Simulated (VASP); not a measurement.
# WS2 in VASP: single point with PBEsol+D3(BJ)

Aim: the single point of WS2 with PBEsol+D3(BJ).

All numbers are computed with VASP 6.6.1; they aren't measurements. Logs are shortened: lines on timing, memory, paths and dates and some standing lists are left out, and cuts for length are marked.

### Step 1. The cell of the first run

The cell holds a slab with vacuum, 3 atoms: a = 3.181 Å, b = 3.181 Å, c = 24.540 Å, α = 90.00°, β = 90.00°, γ = 120.00°.

### Step 2. Single point, PBEsol+D3(BJ)

The input, INCAR:

```
ALGO = Normal ; DIPOL = 0.5 0.5 0.379
EDIFF = 1E-6 ; ENCUT = 400
GGA = PS ; GGA_COMPAT = F
IDIPOL = 3 ; ISIF = 2
ISMEAR = 0 ; IVDW = 12
LASPH = T ; LCHARG = T
LDIPOL = T ; LELF = T
LREAL = F ; LVACPOTAV = T
LVHAR = T ; LWAVE = F
NBANDS = 20 ; NELM = 120
NELMDL = -8 ; PREC = Accurate
SIGMA = 0.04
```

The input, KPOINTS:

```
k-points
0
Gamma
  12 12 1
```

The input, POSCAR:

```
WS2
1.0
    3.1813365042      0.0000000000      0.0000000000
   -1.5906682521      2.7551182306      0.0000000000
    0.0000000000      0.0000000000     24.5400000000
S W
2 1
Direct
    0.6666666667      0.3333333333      0.3162463548
    0.6666666667      0.3333333333      0.4424652252
    0.3333333333      0.6666666667      0.3794797993
```

Potentials or basis: VASP PAW PBE potentials, release 64 (S, W_sv).

Started as:

```sh
$ cat potpaw_PBE.64/S/POTCAR potpaw_PBE.64/W_sv/POTCAR > POTCAR
$ mpirun -np 1 vasp_std > vasp.out
```

OUTCAR:

```text
EDIFF = 1E-6
   ENCUT = 400
   GGA = PS
   ISIF = 2
   ISMEAR = 0
   IVDW = 12
   LASPH = T
   LREAL = F
   NELM = 120
   NELMDL = -8
   PREC = Accurate
 IVDW          = 12

 ion  position               nearest neighbor table
   1  0.667  0.333  0.316-   3 2.40   3 2.40   3 2.40
   2  0.667  0.333  0.442-   3 2.40   3 2.40   3 2.40
   3  0.333  0.667  0.379-   2 2.40   2 2.40   2 2.40   1 2.40   1 2.40   1 2.40

  LATTYP: Found a hexagonal cell.
 ALAT       =     3.1813365042
 C/A-ratio  =     7.7137391683

  Lattice vectors:

 A1 = (   3.1813365042,   0.0000000000,   0.0000000000)
 A2 = (  -1.5906682521,   2.7551182306,   0.0000000000)
 A3 = (   0.0000000000,   0.0000000000,  24.5400000000)

Analysis of symmetry for initial positions (statically):
=====================================================================
 Subroutine PRICEL returns:
 Original cell was already a primitive cell.

 Routine SETGRP: Setting up the symmetry group for a
 hexagonal supercell.

 Subroutine GETGRP returns: Found  6 space group operations
 (whereof  6 operations were pure point group operations)
 out of a pool of 24 trial point group operations.

The static configuration has the point symmetry C_3v.

Analysis of symmetry for dynamics (positions and initial velocities):
=====================================================================
 Subroutine PRICEL returns:
 Original cell was already a primitive cell.

 Routine SETGRP: Setting up the symmetry group for a
 hexagonal supercell.

 Subroutine GETGRP returns: Found  6 space group operations
 (whereof  6 operations were pure point group operations)
 out of a pool of 24 trial point group operations.

The dynamic configuration has the point symmetry C_3v.

 Subroutine INISYM returns: Found  6 space group operations
 (whereof  6 operations are pure point group operations),
 and found     1 'primitive' translations

----------------------------------------------------------------------------------------

                                     Primitive cell

  volume of cell :     215.0921

  direct lattice vectors                    reciprocal lattice vectors
     3.181336504  0.000000000  0.000000000     0.314333299  0.181480415  0.000000000
    -1.590668252  2.755118231  0.000000000     0.000000000  0.362960830  0.000000000
     0.000000000  0.000000000 24.540000000     0.000000000  0.000000000  0.040749796

  length of vectors
     3.181336504  3.181336504 24.540000000     0.362960830  0.362960830  0.040749796

  position of ions in fractional coordinates (direct lattice)
     0.666666667  0.333333333  0.316246355
     0.666666667  0.333333333  0.442465225
     0.333333333  0.666666667  0.379479799

  ion indices of the primitive-cell ions
   primitive index   ion index
                 1           1
                 2           2
                 3           3

----------------------------------------------------------------------------------------

 KPOINTS: k-points

Automatic generation of k-mesh.
 Grid dimensions read from file:
 generate k-points for:   12   12    1

 Generating k-lattice:

  Cartesian coordinates                     Fractional coordinates (reciprocal lattice)
     0.026194442  0.015123368  0.000000000     0.083333333  0.000000000  0.000000000
     0.000000000  0.030246736  0.000000000     0.000000000  0.083333333  0.000000000
     0.000000000  0.000000000  0.040749796     0.000000000  0.000000000  1.000000000

  Length of vectors
     0.030246736  0.030246736  0.040749796

  Shift w.r.t. Gamma in fractional coordinates (k-lattice)
     0.000000000  0.000000000  0.000000000

 Subroutine IBZKPT returns following result:
 ===========================================

 Found     19 irreducible k-points:

 Following reciprocal coordinates:
            Coordinates               Weight
  0.000000  0.000000  0.000000      1.000000
  0.083333  0.000000  0.000000      6.000000
  0.166667  0.000000  0.000000      6.000000
  0.250000  0.000000  0.000000      6.000000
  0.333333 -0.000000  0.000000      6.000000
  0.416667  0.000000  0.000000      6.000000
[... 11 lines left out ...]
  0.333333  0.250000  0.000000     12.000000
  0.333333  0.333333  0.000000      2.000000
   k-points           NKPTS =     19   k-points in BZ     NKDIM =     19   number of bands    NBANDS=     20
   number of dos      NEDOS =    301   number of ions     NIONS =      3
   total plane-waves  NPLWV =  92160
   dimension x,y,z NGX =    24 NGY =   24 NGZ =  160
   dimension x,y,z NGXF=    48 NGYF=   48 NGZF=  320
   ions per type =               2   1
   NGX,Y,Z   is equivalent  to a cutoff of  12.54, 12.54, 10.84 a.u.
   NGXF,Y,Z  is equivalent  to a cutoff of  25.08, 25.08, 21.68 a.u.
 SYSTEM =  unknown system
   PREC   = accura    normal or accurate (medium, high low for compatibility)
   ISTART =      0    job   : 0-new  1-cont  2-samecut
   ICHARG =      2    charge: 1-file 2-atom 10-const
   ISPIN  =      1    spin polarized calculation?
   LNONCOLLINEAR =      F non collinear calculations
   LSORBIT =      F    spin-orbit coupling
   LASPH  =      T    aspherical Exc in radial PAW
   ENCUT  =  400.0 eV  29.40 Ry    5.42 a.u.   5.19  5.19 40.02*2*pi/ulx,y,z
   NELM   =    120;   NELMIN=  2; NELMDL= -8     # of ELM steps
   EDIFF  = 0.1E-05   stopping-criterion for ELM
   LREAL  =      F    real-space projection
   EDIFFG = 0.1E-04   stopping-criterion for IOM
   NSW    =      0    number of steps for IOM
   IBRION =     -1    ionic relax: 0-MD 1-quasi-New 2-CG
   NFREE  =      0    steps in history (QN), initial steepest desc. (CG)
   ISIF   =      2    stress and relaxation
   ISYM   =      2    0-nonsym 1-usesym 2-fastsym
   POTIM  = 0.5000    time-step for ionic-motion
   TEBEG  =    0.0;   TEEND  =   0.0 temperature during run
   PSTRESS=    0.0 pullay stress
   NELECT =      26.0000    total number of electrons
   NUPDOWN=      -1.0000    fix difference up-down
   EMIN   =  10.00;   EMAX   =-10.00  energy-range for DOS
   EFERMI =   0.00;   METHOD = LEGACY
   ISMEAR =     0;   SIGMA  =   0.04  broadening in eV -4-tet -1-fermi 0-gaus
   EFERMI_NEDOS =   21; number of points for ismear=-14 and -15
   IALGO  =     38    algorithm
   IMIX   =      4    mixing-type and parameters
     AMIX     =   0.40;   BMIX     =  1.00
     AMIX_MAG =   1.60;   BMIX_MAG =  1.00
  volume/ion in A,a.u.               =      71.70       483.84
  Fermi-wavevector in a.u.,A,eV,Ry     =   0.809452  1.529643  8.914710  0.655213
  Thomas-Fermi vector in A             =   1.918446
   LORBIT       =      0    0 simple, 1 ext, 2 COOP (PROOUT), +10 PAW based schemes
   GGA     = PS    functional components
   LHFCALC =     F    Hartree Fock is set to
   AEXX    =    0.0000 exact exchange contribution
   IVDW    =    12    specifies the selected vdW correction
   LEPSILON=     F    determine dielectric tensor
   LRPA    =     F    only Hartree local field effects (RPA)
 non-spin polarized calculation
 Gauss-broadening in eV      SIGMA  =   0.04
  energy-cutoff  :      400.00
  volume of cell :      215.09
 maximum number of plane-waves:      3929
 NGX is ok and might be reduce to    24
   NGX = 11   NGY = 11   NGZ = 81

 dipolmoment           0.000000      0.000000     -0.000034 electrons x Angstroem

 number of electron      25.9999999 magnetization

 dipolmoment           0.000000      0.000000      0.000184 electrons x Angstroem

 Free energy of the ion-electron system (eV)
  ---------------------------------------------------
  ext. energy  EPLUGINS =         0.00000000
  ---------------------------------------------------
  free energy    TOTEN  =       -25.23505756 eV

  energy without entropy =      -25.23505756  energy(sigma->0) =      -25.23505756

 E-fermi :  -2.2283     XC(G=0):  -3.1615

 val. band max:       -2.6294963713   @ k =   0.0000   0.0000   0.0000
 cond. band min:      -0.9092647912   @ k =   0.3333   0.3333   0.0000
 fundamental gap:      1.7202315801
 Fermi energy:        -2.2283377189

 k-point     1 :       0.0000    0.0000    0.0000
  band No.  band energies     occupation
      1     -76.6029      2.00000
      2     -40.8547      2.00000
      3     -40.7029      2.00000
      4     -40.7029      2.00000
      5     -17.4697      2.00000
      6     -15.7384      2.00000
[... 12 lines left out ...]
     19       2.8188      0.00000
     20       2.9460      0.00000

 k-point     2 :       0.0833    0.0000    0.0000
  band No.  band energies     occupation
      1     -76.6017      2.00000
      2     -40.8505      2.00000
      3     -40.7263      2.00000
      4     -40.7083      2.00000
      5     -17.3532      2.00000
      6     -15.6979      2.00000
[... 12 lines left out ...]
     19       2.9562      0.00000
     20       3.2285      0.00000

 k-point     3 :       0.1667    0.0000    0.0000
  band No.  band energies     occupation
      1     -76.5986      2.00000
      2     -40.8390      2.00000
      3     -40.7896      2.00000
      4     -40.7231      2.00000
      5     -17.0218      2.00000
      6     -15.5828      2.00000
[... 12 lines left out ...]
     19       3.3552      0.00000
     20       3.7933      0.00000

 k-point     4 :       0.2500    0.0000    0.0000
  band No.  band energies     occupation
      1     -76.5943      2.00000
      2     -40.8750      2.00000
      3     -40.8232      2.00000
      4     -40.7432      2.00000
      5     -16.5297      2.00000
      6     -15.4138      2.00000
[... 314 lines left out ...]
 k-point    18 :       0.3333    0.2500    0.0000
  band No.  band energies     occupation
      1     -76.5842      2.00000
      2     -40.9840      2.00000
      3     -40.8815      2.00000
      4     -40.7858      2.00000
      5     -15.0867      2.00000
      6     -14.8976      2.00000
[... 12 lines left out ...]
     19       5.1203      0.00000
     20       6.5036      0.00000

 k-point    19 :       0.3333    0.3333    0.0000
  band No.  band energies     occupation
      1     -76.5837      2.00000
      2     -40.9576      2.00000
      3     -40.9221      2.00000
      4     -40.7837      2.00000
      5     -14.9928      2.00000
      6     -14.8562      2.00000
[... 12 lines left out ...]
     19       4.4197      0.00000
     20       6.7027      0.00000

------------------------ aborting loop because EDIFF is reached ----------------------------------------

 Edisp (eV)   -0.73157

 E8    (eV) :    -0.4930

  FORCE on cell =-STRESS in cart. coord.  units (eV):
  Direction    XX          YY          ZZ          XY          YZ          ZX
  --------------------------------------------------------------------------------------
  -------------------------------------------------------------------------------------
  Total      -1.68629    -1.68629     0.21975    -0.00000    -0.00000     0.00000
  in kB     -12.56084   -12.56084     1.63684    -0.00000    -0.00000     0.00000
  external pressure =       -7.83 kB  Pullay stress =        0.00 kB

 VOLUME and BASIS-vectors are now :
 -----------------------------------------------------------------------------
  energy-cutoff  :      400.00
  volume of cell :      215.09
      direct lattice vectors                 reciprocal lattice vectors
     3.181336504  0.000000000  0.000000000     0.314333299  0.181480415  0.000000000
    -1.590668252  2.755118231  0.000000000     0.000000000  0.362960830  0.000000000
     0.000000000  0.000000000 24.540000000     0.000000000  0.000000000  0.040749796

 POSITION                                       TOTAL-FORCE (eV/Angst)
 -----------------------------------------------------------------------------------
      1.59067      0.91837      7.76069        -0.000000     -0.000000     -0.029838
      1.59067      0.91837     10.85810         0.000000      0.000000      0.130652
     -0.00000      1.83675      9.31243         0.000000     -0.000000     -0.100814
 -----------------------------------------------------------------------------------
    total drift:                                0.000000      0.000000      0.000024

  FREE ENERGIE OF THE ION-ELECTRON SYSTEM (eV)
  ---------------------------------------------------
  free  energy   TOTEN  =       -25.9666267394 eV

  energy  without entropy=      -25.9666267394  energy(sigma->0) =      -25.96662674

 vacuum level on the upper side and lower side of the slab         3.095         3.091
```

Wall time 1.7 min (1 thread of Intel Xeon 8481C, shared host); peak memory 0.31 GiB.

Results:

* Free energy: -25.9666 eV
* Largest force: 0.131 eV/Å
* Band gap on the k mesh: 1.72 eV (least direct gap 1.77 eV)
* Dispersion energy per atom: -0.244 eV

Forces in eV/Å, atoms in the order of the input:
```
S    0.000  0.000 -0.030
S    0.000  0.000  0.131
W    0.000  0.000 -0.101
```

Caveat: the PAW data sets were made with another functional, which shifts forces and pressure a little; spin-orbit coupling is left out, which moves the levels of the heavy elements.
